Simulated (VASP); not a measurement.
# BP2 (P-4m2) in VASP: relaxation of cell and atoms with PBE

Aim: the relaxation of cell and atoms of BP2 with PBE.

Program: VASP 6.6.1. These are calculated values, not measurements. Logs are shortened: lines on timing, memory, paths and dates and some standing lists are left out, and cuts for length are marked.

## 1. The cell of the first run

The structure is tetragonal, space group P-4m2 (No. 115). Conventional cell: a = 3.232 Å, b = 3.232 Å, c = 4.793 Å, α = 90.00°, β = 90.00°, γ = 90.00°. Within 2.8 Å of B (site symmetry -4m2) lie 4 P at 2.09 Å. P (site symmetry 2mm) has 2 B at 2.09 Å within 2.8 Å.

The cell was generated, and may not be a known phase.

## 2. Relaxation of cell and atoms, PBE

Contents of INCAR:

```
SYSTEM = BP2
ALGO = Normal
EDIFF = 1E-7
EDIFFG = -0.08
ENCUT = 500
GGA = PE
GGA_COMPAT = .False.
IBRION = 2
ISIF = 3
ISMEAR = 0
LASPH = .True.
LCHARG = .False.
LREAL = .False.
LWAVE = .False.
NELM = 120
NELMIN = 4
NSW = 36
PREC = Accurate
SIGMA = 0.2
```

Contents of KPOINTS:

```
k-points
0
Gamma
  6 6 4
  0 0 0
```

Contents of POSCAR:

```
BP2
1.0
    3.2324793000      0.0000000000      0.0000000000
    0.0000000000      3.2324793000      0.0000000000
    0.0000000000      0.0000000000      4.7930476800
B P
1 2
Direct
    0.0000000000      0.0000000000      0.5000000000
    0.5000000000      0.0000000000      0.7777620000
    0.0000000000      0.5000000000      0.2222380000
```

Potentials or basis: VASP PAW PBE potentials, release 64 (B, P).

Launch:

```
$ cat potpaw_PBE.64/B/POTCAR potpaw_PBE.64/P/POTCAR > POTCAR
$ mpirun -np 1 vasp_std > vasp.out
```

OUTCAR:

```text
SYSTEM = BP2
   EDIFF = 1E-7
   EDIFFG = -0.08
   ENCUT = 500
   GGA = PE
   IBRION = 2
   ISIF = 3
   ISMEAR = 0
   LASPH = .True.
   LREAL = .False.
   NELM = 120
   NELMIN = 4
   NSW = 36
   PREC = Accurate

 ion  position               nearest neighbor table
   1  0.000  0.000  0.500-   2 2.09   3 2.09   3 2.09   2 2.09
   2  0.500  0.000  0.778-   1 2.09   1 2.09
   3  0.000  0.500  0.222-   1 2.09   1 2.09

  LATTYP: Found a simple tetragonal cell.
 ALAT       =     3.2324793000
 C/A-ratio  =     1.4827775324

  Lattice vectors:

 A1 = (   3.2324793000,   0.0000000000,   0.0000000000)
 A2 = (   0.0000000000,   3.2324793000,   0.0000000000)
 A3 = (   0.0000000000,   0.0000000000,   4.7930476800)

Analysis of symmetry for initial positions (statically):
=====================================================================
 Subroutine PRICEL returns:
 Original cell was already a primitive cell.

 Routine SETGRP: Setting up the symmetry group for a
 simple tetragonal supercell.

 Subroutine GETGRP returns: Found  8 space group operations
 (whereof  8 operations were pure point group operations)
 out of a pool of 16 trial point group operations.

The static configuration has the point symmetry D_2d.

Analysis of symmetry for dynamics (positions and initial velocities):
=====================================================================
 Subroutine PRICEL returns:
 Original cell was already a primitive cell.

 Routine SETGRP: Setting up the symmetry group for a
 simple tetragonal supercell.

 Subroutine GETGRP returns: Found  8 space group operations
 (whereof  8 operations were pure point group operations)
 out of a pool of 16 trial point group operations.

The dynamic configuration has the point symmetry D_2d.

 Subroutine INISYM returns: Found  8 space group operations
 (whereof  8 operations are pure point group operations),
 and found     1 'primitive' translations

----------------------------------------------------------------------------------------

                                     Primitive cell

  volume of cell :      50.0822

  direct lattice vectors                    reciprocal lattice vectors
     3.232479300  0.000000000  0.000000000     0.309360063  0.000000000  0.000000000
     0.000000000  3.232479300  0.000000000     0.000000000  0.309360063  0.000000000
     0.000000000  0.000000000  4.793047680     0.000000000  0.000000000  0.208635521

  length of vectors
     3.232479300  3.232479300  4.793047680     0.309360063  0.309360063  0.208635521

  position of ions in fractional coordinates (direct lattice)
     0.000000000  0.000000000  0.500000000
     0.500000000  0.000000000  0.777762000
     0.000000000  0.500000000  0.222238000

  ion indices of the primitive-cell ions
   primitive index   ion index
                 1           1
                 2           2
                 3           3

----------------------------------------------------------------------------------------

 KPOINTS: k-points

Automatic generation of k-mesh.
 Grid dimensions read from file:
 generate k-points for:    6    6    4

 Generating k-lattice:

  Cartesian coordinates                     Fractional coordinates (reciprocal lattice)
     0.051560011  0.000000000  0.000000000     0.166666667  0.000000000  0.000000000
     0.000000000  0.051560011  0.000000000     0.000000000  0.166666667  0.000000000
     0.000000000  0.000000000  0.052158880     0.000000000  0.000000000  0.250000000

  Length of vectors
     0.051560011  0.051560011  0.052158880

  Shift w.r.t. Gamma in fractional coordinates (k-lattice)
     0.000000000  0.000000000  0.000000000

 Subroutine IBZKPT returns following result:
 ===========================================

 Found     30 irreducible k-points:

 Following reciprocal coordinates:
            Coordinates               Weight
  0.000000  0.000000  0.000000      1.000000
  0.166667  0.000000  0.000000      4.000000
  0.333333  0.000000  0.000000      4.000000
  0.500000  0.000000  0.000000      2.000000
  0.166667  0.166667  0.000000      4.000000
  0.333333  0.166667  0.000000      8.000000
[... 16 lines left out ...]
  0.333333  0.000000  0.500000      4.000000
  0.500000  0.000000  0.500000      2.000000
 [... further k-points ...]
   k-points           NKPTS =     30   k-points in BZ     NKDIM =     30   number of bands    NBANDS=     10
   number of dos      NEDOS =    301   number of ions     NIONS =      3
   total plane-waves  NPLWV =  20736
   dimension x,y,z NGX =    24 NGY =   24 NGZ =   36
   dimension x,y,z NGXF=    48 NGYF=   48 NGZF=   72
   ions per type =               1   2
   NGX,Y,Z   is equivalent  to a cutoff of  12.34, 12.34, 12.49 a.u.
   NGXF,Y,Z  is equivalent  to a cutoff of  24.69, 24.69, 24.97 a.u.
 SYSTEM =  BP2
   PREC   = accura    normal or accurate (medium, high low for compatibility)
   ISTART =      0    job   : 0-new  1-cont  2-samecut
   ICHARG =      2    charge: 1-file 2-atom 10-const
   ISPIN  =      1    spin polarized calculation?
   LNONCOLLINEAR =      F non collinear calculations
   LSORBIT =      F    spin-orbit coupling
   LASPH  =      T    aspherical Exc in radial PAW
   ENCUT  =  500.0 eV  36.75 Ry    6.06 a.u.   5.89  5.89  8.74*2*pi/ulx,y,z
   NELM   =    120;   NELMIN=  4; NELMDL= -5     # of ELM steps
   EDIFF  = 0.1E-06   stopping-criterion for ELM
   LREAL  =      F    real-space projection
   EDIFFG = -.8E-01   stopping-criterion for IOM
   NSW    =     36    number of steps for IOM
   IBRION =      2    ionic relax: 0-MD 1-quasi-New 2-CG
   NFREE  =      1    steps in history (QN), initial steepest desc. (CG)
   ISIF   =      3    stress and relaxation
   ISYM   =      2    0-nonsym 1-usesym 2-fastsym
   POTIM  = 0.5000    time-step for ionic-motion
   TEBEG  =    0.0;   TEEND  =   0.0 temperature during run
   PSTRESS=    0.0 pullay stress
   NELECT =      13.0000    total number of electrons
   NUPDOWN=      -1.0000    fix difference up-down
   EMIN   =  10.00;   EMAX   =-10.00  energy-range for DOS
   EFERMI =   0.00;   METHOD = LEGACY
   ISMEAR =     0;   SIGMA  =   0.20  broadening in eV -4-tet -1-fermi 0-gaus
   EFERMI_NEDOS =   21; number of points for ismear=-14 and -15
   IALGO  =     38    algorithm
   IMIX   =      4    mixing-type and parameters
     AMIX     =   0.40;   BMIX     =  1.00
     AMIX_MAG =   1.60;   BMIX_MAG =  1.00
  volume/ion in A,a.u.               =      16.69       112.66
  Fermi-wavevector in a.u.,A,eV,Ry     =   1.044307  1.973454 14.838203  1.090577
  Thomas-Fermi vector in A             =   2.179054
   LORBIT       =      0    0 simple, 1 ext, 2 COOP (PROOUT), +10 PAW based schemes
   GGA     = PE    functional components
   LHFCALC =     F    Hartree Fock is set to
   AEXX    =    0.0000 exact exchange contribution
   IVDW    =     0    specifies the selected vdW correction
   LEPSILON=     F    determine dielectric tensor
   LRPA    =     F    only Hartree local field effects (RPA)
 conjugate gradient relaxation of ions
 non-spin polarized calculation
 Gauss-broadening in eV      SIGMA  =   0.20
  energy-cutoff  :      500.00
  volume of cell :       50.08
 maximum number of plane-waves:      1288
 NGX is ok and might be reduce to    24

--------------------------------------- Ionic step        1  -------------------------------------------

 number of electron      12.9999995 magnetization

 Free energy of the ion-electron system (eV)
  ---------------------------------------------------
  ext. energy  EPLUGINS =         0.00000000
  ---------------------------------------------------
  free energy    TOTEN  =       -15.81236347 eV

  energy without entropy =      -15.78667817  energy(sigma->0) =      -15.79952082

 E-fermi :   4.6944     XC(G=0):  -9.9789

 val. band max:        4.6389206954   @ k =   0.5000   0.3333   0.0000
 cond. band min:       4.6956381222   @ k =   0.3333   0.3333   0.0000
 fundamental gap:      0.0567174268
 Fermi energy:         4.6944364630

 k-point     1 :       0.0000    0.0000    0.0000
  band No.  band energies     occupation
      1      -8.4040      2.00000
      2      -4.4868      2.00000
      3      -1.1333      2.00000
      4       3.2426      2.00000
      5       3.2426      2.00000
      6       6.5662      0.00000
      7       7.5313      0.00000
      8       7.5313      0.00000
      9       8.3128      0.00000
     10       8.7920      0.00000

 k-point     2 :       0.1667    0.0000    0.0000
  band No.  band energies     occupation
      1      -8.0854      2.00000
      2      -4.3783      2.00000
      3      -0.8637      2.00000
      4       1.6350      2.00000
      5       3.4643      2.00000
      6       5.6368      0.00000
      7       5.8965      0.00000
      8       7.5091      0.00000
      9       8.5933      0.00000
     10      10.6874      0.00000
[... 419 lines left out ...]
 POSITION                                       TOTAL-FORCE (eV/Angst)
 -----------------------------------------------------------------------------------
     -0.00000      3.09886      2.19025        -0.000000     -0.000000      0.000000
      1.54943      0.00000      3.34071         0.000000      0.000000     -0.074579
     -0.00000      1.54943      1.03979        -0.000000      0.000000      0.074579
 -----------------------------------------------------------------------------------
    total drift:                               -0.000000      0.000000      0.000000

  FREE ENERGIE OF THE ION-ELECTRON SYSTEM (eV)
  ---------------------------------------------------
  free  energy   TOTEN  =       -16.5061728731 eV

  energy  without entropy=      -16.4820148814  energy(sigma->0) =      -16.49409388

--------------------------------------- Ionic step        5  -------------------------------------------

 number of electron      13.0000003 magnetization

 Free energy of the ion-electron system (eV)
  ---------------------------------------------------
  ext. energy  EPLUGINS =         0.00000000
  ---------------------------------------------------
  free energy    TOTEN  =       -16.50834032 eV

  energy without entropy =      -16.48351759  energy(sigma->0) =      -16.49592896

 E-fermi :   6.6817     XC(G=0): -10.6471

 val. band max:        6.6589142131   @ k =   0.5000   0.3333   0.2500
 cond. band min:       6.7046500115   @ k =   0.3333   0.3333   0.0000
 fundamental gap:      0.0457357984
 Fermi energy:         6.6817135847

 k-point     1 :       0.0000    0.0000    0.0000
  band No.  band energies     occupation
      1      -8.0926      2.00000
      2      -2.8102      2.00000
      3       0.3714      2.00000
      4       3.9320      2.00000
      5       3.9320      2.00000
      6       9.0390      0.00000
      7       9.5960      0.00000
      8       9.8357      0.00000
      9       9.8357      0.00000
     10       9.9990      0.00000

 k-point     2 :       0.1667    0.0000    0.0000
  band No.  band energies     occupation
      1      -7.7377      2.00000
      2      -2.7286      2.00000
      3       0.6689      2.00000
      4       2.2682      2.00000
      5       4.1772      2.00000
      6       7.7489      0.00000
      7       8.2084      0.00000
      8       9.7529      0.00000
      9       9.9011      0.00000
     10      12.0378      0.00000
[... 308 lines left out ...]
 POSITION                                       TOTAL-FORCE (eV/Angst)
 -----------------------------------------------------------------------------------
      3.11275      0.00000      2.18505         0.000000      0.000000      0.000000
      1.55638      0.00000      3.32868         0.000000      0.000000     -0.005238
     -0.00000      1.55638      1.04142        -0.000000      0.000000      0.005238
 -----------------------------------------------------------------------------------
    total drift:                               -0.000000      0.000000      0.000000

  FREE ENERGIE OF THE ION-ELECTRON SYSTEM (eV)
  ---------------------------------------------------
  free  energy   TOTEN  =       -16.5083403191 eV

  energy  without entropy=      -16.4835175936  energy(sigma->0) =      -16.49592896

 reached required accuracy - stopping structural energy minimisation
```

Wall time 36 s (1 thread of Intel Xeon 8481C, shared host); peak memory 0.15 GiB.

What came out:

| Quantity | Value |
| --- | --- |
| Free energy | -16.5083 eV |
| Relaxed volume | 14.11 Å³/atom |
| Relaxed cell | a = 3.113 Å, b = 3.113 Å, c = 4.370 Å, α = 90.00°, β = 90.00°, γ = 90.00° |
| Space group after relaxing (to 0.1 Å) | P-4m2 (No. 115) |
| Energy gained by relaxing | 232.0 meV/atom |
| Ionic steps | 5 |
| Pressure after relaxing | 0.2 GPa |
| Largest force after relaxing | 0.005 eV/Å |
| Band gap on the k mesh | zero (an odd number of electrons rules out a gap without spin polarisation) |

Forces in eV/Å, atoms in the order of the input:
```
B    0.000  0.000  0.000
P    0.000  0.000 -0.005
P    0.000  0.000  0.005
```

Stress tensor (GPa, compression positive):
```
0.27 0.00 0.00
0.00 0.27 0.00
0.00 0.00 0.09
```

Step by step:
| step | energy change (eV) | largest force (eV/Å) | pressure (GPa) | volume (Å³) |
| --- | --- | --- | --- | --- |
| 1 | 0.0000 | 2.2189 | -15.61 | 50.08 |
| 2 | -0.5341 | 1.4115 | 12.69 | 39.13 |
| 3 | -0.6936 | 0.1396 | 0.18 | 42.21 |
| 4 | -0.6938 | 0.0746 | 0.68 | 42.07 |
| 5 | -0.6960 | 0.0052 | 0.21 | 42.34 |

Final structure:
```yaml
crystal:
  lattice:
    - [3.11275, 0.00000, 0.00000]
    - [0.00000, 3.11275, 0.00000]
    - [0.00000, 0.00000, 4.37010]
  atoms:
    - { symbol: B, position: [0.00000, 0.00000, 0.50000] }
    - { symbol: P, position: [0.50000, 0.00000, 0.76169] }
    - { symbol: P, position: [0.00000, 0.50000, 0.23831] }
```

Caveat: the volume moved by over 15 % at a fixed basis, so the end points are rough; an odd number of electrons without spin polarisation forces a metal; a magnetic or distorted state may lie lower.

The gap in the log of VASP goes by the Fermi energy; the results here count the filled bands.